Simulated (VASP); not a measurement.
# LiReH6 (Pm-3) in VASP: single point with PBE

Aim: the single point of LiReH6 with PBE.

All numbers are computed with VASP 6.6.1; they aren't measurements. Logs are shortened: lines on timing, memory, paths and dates and some standing lists are left out, and cuts for length are marked.

## (1) The cell of the first run

The structure is cubic, space group Pm-3 (No. 200). The conventional cell has a = 3.533 Å, b = 3.533 Å, c = 3.533 Å, α = 90.00°, β = 90.00°, γ = 90.00°. Li (site symmetry m-3) has 12 H at 2.03 Å within 2.7 Å. Within 2.6 Å of Re (site symmetry m-3) lie 12 H at 1.93 Å. Within 2.2 Å of H (site symmetry mm2) lie 10 H at 1.53 to 2.17 Å and 2 Re at 1.93 Å and 2 Li at 2.03 Å.

The cell was generated, and may not be a known phase.

## (2) Single point, PBE, collinear spin

Input file INCAR:

```
SYSTEM = LiReH6
PREC     = Accurate       ! precision mode
ENCUT    = 750            ! plane-wave cutoff, eV
EDIFF    = 1E-6           ! SCF threshold, eV
ISMEAR   = 0              ! smearing method
SIGMA    = 0.1            ! smearing width, eV
LREAL    = .False.        ! projectors in reciprocal space
LASPH    = .True.         ! aspherical terms in the spheres
NELM     = 200            ! most SCF steps
ALGO     = Normal         ! electronic algorithm
ISIF     = 2              ! what is computed and relaxed
LWAVE    = .False.        ! write WAVECAR
LCHARG   = .False.        ! write CHGCAR
ISPIN    = 2              ! spin polarisation
MAGMOM   = 0 1 0 0 0 0 0 0 ! initial moments
LORBIT   = 11             ! projections on sites
LMAXMIX  = 4              ! l up to which the mixer works
GGA      = PE             ! functional
NBANDS   = 22             ! bands
GGA_COMPAT= .False.
```

Input file KPOINTS:

```
regular mesh
0
Gamma
  6 6 6
  0 0 0
```

Input file POSCAR:

```
LiReH6
1.0
    3.5325345463      0.0000000000      0.0000000000
    0.0000000000      3.5325345463      0.0000000000
    0.0000000000      0.0000000000      3.5325345463
Li Re H
1 1 6
Direct
    0.5000000000      0.5000000000      0.5000000000
    0.0000000000      0.0000000000      0.0000000000
    0.0000000000      0.5000000000      0.7829110976
    0.5000000000      0.2170889024      0.0000000000
    0.7829110976      0.0000000000      0.5000000000
    0.0000000000      0.5000000000      0.2170889024
    0.5000000000      0.7829110976      0.0000000000
    0.2170889024      0.0000000000      0.5000000000
```

Potentials or basis: VASP PAW PBE potentials, release 64 (Li_sv, Re, H).

Started as:

```console
$ cat potpaw_PBE.64/Li_sv/POTCAR potpaw_PBE.64/Re/POTCAR potpaw_PBE.64/H/POTCAR > POTCAR
$ mpirun -np 1 vasp_std > vasp.out
```

OUTCAR:

```text
SYSTEM = LiReH6
   PREC = Accurate
   ENCUT = 750
   EDIFF = 1E-6
   ISMEAR = 0
   LREAL = .False.
   LASPH = .True.
   NELM = 200
   ISIF = 2
   ISPIN = 2
   LORBIT = 11
   GGA = PE

 ion  position               nearest neighbor table
   1  0.500  0.500  0.500-
   2  0.000  0.000  0.000-   3 1.93   4 1.93   5 1.93   6 1.93   7 1.93   8 1.93   5 1.93   8 1.93
                             3 1.93   6 1.93   4 1.93   7 1.93
   3  0.000  0.500  0.783-   2 1.93   2 1.93
   4  0.500  0.217  0.000-   2 1.93   2 1.93
   5  0.783  0.000  0.500-   2 1.93   2 1.93
   6  0.000  0.500  0.217-   2 1.93   2 1.93
   7  0.500  0.783  0.000-   2 1.93   2 1.93
   8  0.217  0.000  0.500-   2 1.93   2 1.93

  LATTYP: Found a simple cubic cell.
 ALAT       =     3.5325345463

  Lattice vectors:

 A1 = (   3.5325345463,   0.0000000000,   0.0000000000)
 A2 = (   0.0000000000,   3.5325345463,   0.0000000000)
 A3 = (   0.0000000000,   0.0000000000,   3.5325345463)

Analysis of symmetry for initial positions (statically):
=====================================================================
 Subroutine PRICEL returns:
 Original cell was already a primitive cell.

 Routine SETGRP: Setting up the symmetry group for a
 simple cubic supercell.

 Subroutine GETGRP returns: Found 24 space group operations
 (whereof 24 operations were pure point group operations)
 out of a pool of 48 trial point group operations.

The static configuration has the point symmetry T_h .

Analysis of symmetry for dynamics (positions and initial velocities):
=====================================================================
 Subroutine PRICEL returns:
 Original cell was already a primitive cell.

 Routine SETGRP: Setting up the symmetry group for a
 simple cubic supercell.

 Subroutine GETGRP returns: Found 24 space group operations
 (whereof 24 operations were pure point group operations)
 out of a pool of 48 trial point group operations.

The dynamic configuration has the point symmetry T_h .

Analysis of structural, dynamic, and magnetic symmetry:
=====================================================================
 Subroutine PRICEL returns:
 Original cell was already a primitive cell.

 Routine SETGRP: Setting up the symmetry group for a
 simple cubic supercell.

 Subroutine GETGRP returns: Found 24 space group operations
 (whereof 24 operations were pure point group operations)
 out of a pool of 48 trial point group operations.

The overall configuration has the point symmetry T_h .

 Subroutine INISYM returns: Found 24 space group operations
 (whereof 24 operations are pure point group operations),
 and found     1 'primitive' translations

----------------------------------------------------------------------------------------

                                     Primitive cell

  volume of cell :      44.0818

  direct lattice vectors                    reciprocal lattice vectors
     3.532534546  0.000000000  0.000000000     0.283082865  0.000000000  0.000000000
     0.000000000  3.532534546  0.000000000     0.000000000  0.283082865  0.000000000
     0.000000000  0.000000000  3.532534546     0.000000000  0.000000000  0.283082865

  length of vectors
     3.532534546  3.532534546  3.532534546     0.283082865  0.283082865  0.283082865

  position of ions in fractional coordinates (direct lattice)
     0.500000000  0.500000000  0.500000000
     0.000000000  0.000000000  0.000000000
     0.000000000  0.500000000  0.782911098
     0.500000000  0.217088902  0.000000000
     0.782911098  0.000000000  0.500000000
     0.000000000  0.500000000  0.217088902
     0.500000000  0.782911098  0.000000000
     0.217088902  0.000000000  0.500000000

  ion indices of the primitive-cell ions
   primitive index   ion index
                 1           1
                 2           2
                 3           3
                 4           4
                 5           5
                 6           6
                 7           7
                 8           8

----------------------------------------------------------------------------------------

 KPOINTS: regular mesh

Automatic generation of k-mesh.
 Grid dimensions read from file:
 generate k-points for:    6    6    6

 Generating k-lattice:

  Cartesian coordinates                     Fractional coordinates (reciprocal lattice)
     0.047180477  0.000000000  0.000000000     0.166666667  0.000000000  0.000000000
     0.000000000  0.047180477  0.000000000     0.000000000  0.166666667  0.000000000
     0.000000000  0.000000000  0.047180477     0.000000000  0.000000000  0.166666667

  Length of vectors
     0.047180477  0.047180477  0.047180477

  Shift w.r.t. Gamma in fractional coordinates (k-lattice)
     0.000000000  0.000000000  0.000000000

 Subroutine IBZKPT returns following result:
 ===========================================

 Found     24 irreducible k-points:

 Following reciprocal coordinates:
            Coordinates               Weight
  0.000000  0.000000  0.000000      1.000000
  0.166667  0.000000  0.000000      6.000000
  0.333333  0.000000  0.000000      6.000000
  0.500000  0.000000  0.000000      3.000000
  0.166667  0.166667  0.000000     12.000000
  0.333333  0.166667  0.000000     12.000000
[... 16 lines left out ...]
  0.500000  0.500000  0.333333      6.000000
  0.500000  0.500000  0.500000      1.000000
   k-points           NKPTS =     24   k-points in BZ     NKDIM =     24   number of bands    NBANDS=     22
   number of dos      NEDOS =    301   number of ions     NIONS =      8
   total plane-waves  NPLWV =  32768
   dimension x,y,z NGX =    32 NGY =   32 NGZ =   32
   dimension x,y,z NGXF=    64 NGYF=   64 NGZF=   64
   ions per type =               1   1   6
   NGX,Y,Z   is equivalent  to a cutoff of  15.06, 15.06, 15.06 a.u.
   NGXF,Y,Z  is equivalent  to a cutoff of  30.12, 30.12, 30.12 a.u.
 SYSTEM =  LiReH6
   PREC   = accura    normal or accurate (medium, high low for compatibility)
   ISTART =      0    job   : 0-new  1-cont  2-samecut
   ICHARG =      2    charge: 1-file 2-atom 10-const
   ISPIN  =      2    spin polarized calculation?
   LNONCOLLINEAR =      F non collinear calculations
   LSORBIT =      F    spin-orbit coupling
   LASPH  =      T    aspherical Exc in radial PAW
   ENCUT  =  750.0 eV  55.12 Ry    7.42 a.u.   7.89  7.89  7.89*2*pi/ulx,y,z
   NELM   =    200;   NELMIN=  2; NELMDL= -5     # of ELM steps
   EDIFF  = 0.1E-05   stopping-criterion for ELM
   LREAL  =      F    real-space projection
   EDIFFG = 0.1E-04   stopping-criterion for IOM
   NSW    =      0    number of steps for IOM
   IBRION =     -1    ionic relax: 0-MD 1-quasi-New 2-CG
   NFREE  =      0    steps in history (QN), initial steepest desc. (CG)
   ISIF   =      2    stress and relaxation
   ISYM   =      2    0-nonsym 1-usesym 2-fastsym
   POTIM  = 0.5000    time-step for ionic-motion
   TEBEG  =    0.0;   TEEND  =   0.0 temperature during run
   PSTRESS=    0.0 pullay stress
   NELECT =      16.0000    total number of electrons
   NUPDOWN=      -1.0000    fix difference up-down
   EMIN   =  10.00;   EMAX   =-10.00  energy-range for DOS
   EFERMI =   0.00;   METHOD = LEGACY
   ISMEAR =     0;   SIGMA  =   0.10  broadening in eV -4-tet -1-fermi 0-gaus
   EFERMI_NEDOS =   21; number of points for ismear=-14 and -15
   IALGO  =     38    algorithm
   IMIX   =      4    mixing-type and parameters
     AMIX     =   0.40;   BMIX     =  1.00
     AMIX_MAG =   1.60;   BMIX_MAG =  1.00
  volume/ion in A,a.u.               =       5.51        37.18
  Fermi-wavevector in a.u.,A,eV,Ry     =   1.167782  2.206788 18.554463  1.363715
  Thomas-Fermi vector in A             =   2.304277
   LORBIT       =     11    0 simple, 1 ext, 2 COOP (PROOUT), +10 PAW based schemes
   GGA     = PE    functional components
   LHFCALC =     F    Hartree Fock is set to
   AEXX    =    0.0000 exact exchange contribution
   IVDW    =     0    specifies the selected vdW correction
   LEPSILON=     F    determine dielectric tensor
   LRPA    =     F    only Hartree local field effects (RPA)
 spin polarized calculation
 Gauss-broadening in eV      SIGMA  =   0.10
  energy-cutoff  :      750.00
  volume of cell :       44.08
 maximum number of plane-waves:      2103
   NGX = 15   NGY = 15   NGZ = 15

 number of electron      15.9999999 magnetization       0.3073989

 number of electron      15.9999999 magnetization      -0.0006964

 Free energy of the ion-electron system (eV)
  ---------------------------------------------------
  ext. energy  EPLUGINS =         0.00000000
  ---------------------------------------------------
  free energy    TOTEN  =       -32.11303642 eV

  energy without entropy =      -32.09838364  energy(sigma->0) =      -32.10571003

 E-fermi :   4.8039     XC(G=0): -11.1557

 val. band max:        4.8035334190   @ k =  -0.1667   0.3333   0.0000
 cond. band min:       4.8096045389   @ k =   0.3333   0.0000   0.0000
 fundamental gap:      0.0060711199
 Fermi energy:         4.8039078641

 spin component 1

 k-point     1 :       0.0000    0.0000    0.0000
  band No.  band energies     occupation
      1     -41.6964      1.00000
      2      -7.9535      1.00000
      3      -3.0554      1.00000
      4      -3.0554      1.00000
      5       3.7548      1.00000
      6       3.7548      1.00000
[... 12 lines left out ...]
     19      19.7183      0.00000
     20      19.7183      0.00000
[... 507 lines left out ...]
 k-point    24 :       0.5000    0.5000    0.5000
  band No.  band energies     occupation
      1     -41.6913      1.00000
      2      -2.1052      1.00000
      3      -2.1052      1.00000
      4      -2.1052      1.00000
      5      -0.7439      1.00000
      6      -0.7439      1.00000
[... 12 lines left out ...]
     19      21.1465      0.00000
     20      21.1465      0.00000
 Fermi energy:         4.8039078641

 spin component 2

 k-point     1 :       0.0000    0.0000    0.0000
  band No.  band energies     occupation
      1     -41.6963      1.00000
      2      -7.9536      1.00000
      3      -3.0557      1.00000
      4      -3.0557      1.00000
      5       3.7544      1.00000
      6       3.7544      1.00000
[... 12 lines left out ...]
     19      19.7182      0.00000
     20      19.7182      0.00000
[... 507 lines left out ...]
 k-point    24 :       0.5000    0.5000    0.5000
  band No.  band energies     occupation
      1     -41.6913      1.00000
      2      -2.1054      1.00000
      3      -2.1054      1.00000
      4      -2.1054      1.00000
      5      -0.7440      1.00000
      6      -0.7440      1.00000
[... 12 lines left out ...]
     19      21.1464      0.00000
     20      21.1464      0.00000
 [bands above 20 left out]

------------------------ aborting loop because EDIFF is reached ----------------------------------------

  FORCE on cell =-STRESS in cart. coord.  units (eV):
  Direction    XX          YY          ZZ          XY          YZ          ZX
  --------------------------------------------------------------------------------------
  -------------------------------------------------------------------------------------
  Total        0.2169251      0.2169251      0.2169251      0.0000000     -0.0000000      0.0000000
  in kB        7.8842628      7.8842628      7.8842628      0.0000000     -0.0000000      0.0000000
  external PRESSURE =       7.8842628 kB  Pullay stress =       0.0000000 kB

 VOLUME and BASIS-vectors are now :
 -----------------------------------------------------------------------------
  energy-cutoff  :      750.00
  volume of cell :       44.08
      direct lattice vectors                 reciprocal lattice vectors
     3.532534546  0.000000000  0.000000000     0.283082865  0.000000000  0.000000000
     0.000000000  3.532534546  0.000000000     0.000000000  0.283082865  0.000000000
     0.000000000  0.000000000  3.532534546     0.000000000  0.000000000  0.283082865

 POSITION                                       TOTAL-FORCE (eV/Angst)
 -----------------------------------------------------------------------------------
      1.76627      1.76627      1.76627         0.000000      0.000000      0.000000
      0.00000      0.00000      0.00000         0.000000      0.000000      0.000000
      0.00000      1.76627      2.76566         0.000000     -0.000000     -0.016734
      1.76627      0.76687      0.00000         0.000000      0.016734     -0.000000
      2.76566      0.00000      1.76627        -0.016734      0.000000     -0.000000
      0.00000      1.76627      0.76687        -0.000000      0.000000      0.016734
      1.76627      2.76566      0.00000         0.000000     -0.016734      0.000000
      0.76687      0.00000      1.76627         0.016734     -0.000000      0.000000
 -----------------------------------------------------------------------------------
    total drift:                                0.000000      0.000000      0.000000

  FREE ENERGIE OF THE ION-ELECTRON SYSTEM (eV)
  ---------------------------------------------------
  free  energy   TOTEN  =       -32.1130364211 eV

  energy  without entropy=      -32.0983836394  energy(sigma->0) =      -32.10571003

 total charge

# of ion       s       p       d       tot
------------------------------------------
    1        2.018   0.063   0.000   2.081
    2        0.484   0.524   5.033   6.042
    3        0.516   0.022   0.000   0.537
    4        0.516   0.022   0.000   0.537
    5        0.516   0.022   0.000   0.537
    6        0.516   0.022   0.000   0.537
    7        0.516   0.022   0.000   0.537
    8        0.516   0.022   0.000   0.537
--------------------------------------------------
tot          5.596   0.717   5.033  11.347

 magnetization (x)

# of ion       s       p       d       tot
------------------------------------------
    1       -0.000   0.000   0.000   0.000
    2       -0.000  -0.000  -0.000  -0.001
    3        0.000  -0.000   0.000   0.000
    4        0.000  -0.000   0.000   0.000
    5        0.000  -0.000   0.000   0.000
    6        0.000  -0.000   0.000   0.000
    7        0.000  -0.000   0.000   0.000
    8        0.000  -0.000   0.000   0.000
--------------------------------------------------
tot         -0.000  -0.000  -0.000  -0.001
```

Wall time 84 s (1 thread of Intel Xeon 8481C, shared host); peak memory 0.24 GiB.

What came out:

* Free energy: -32.1130 eV
* Pressure: 0.8 GPa
* Largest force: 0.017 eV/Å
* Band gap on the k mesh: zero (filled and empty bands overlap)
* Net moment: 0.00 μB per cell
* Valence electrons inside the program's atomic spheres: Li 2.08; Re 6.04; H 0.54

Forces in eV/Å, atoms in the order of the input:
```
Li   0.000  0.000  0.000
Re   0.000  0.000  0.000
H    0.000  0.000 -0.017
H    0.000  0.017  0.000
H   -0.017  0.000  0.000
H    0.000  0.000  0.017
H    0.000 -0.017  0.000
H    0.017  0.000  0.000
```

Caveat: spin-orbit coupling is left out, which moves the levels of the heavy elements.
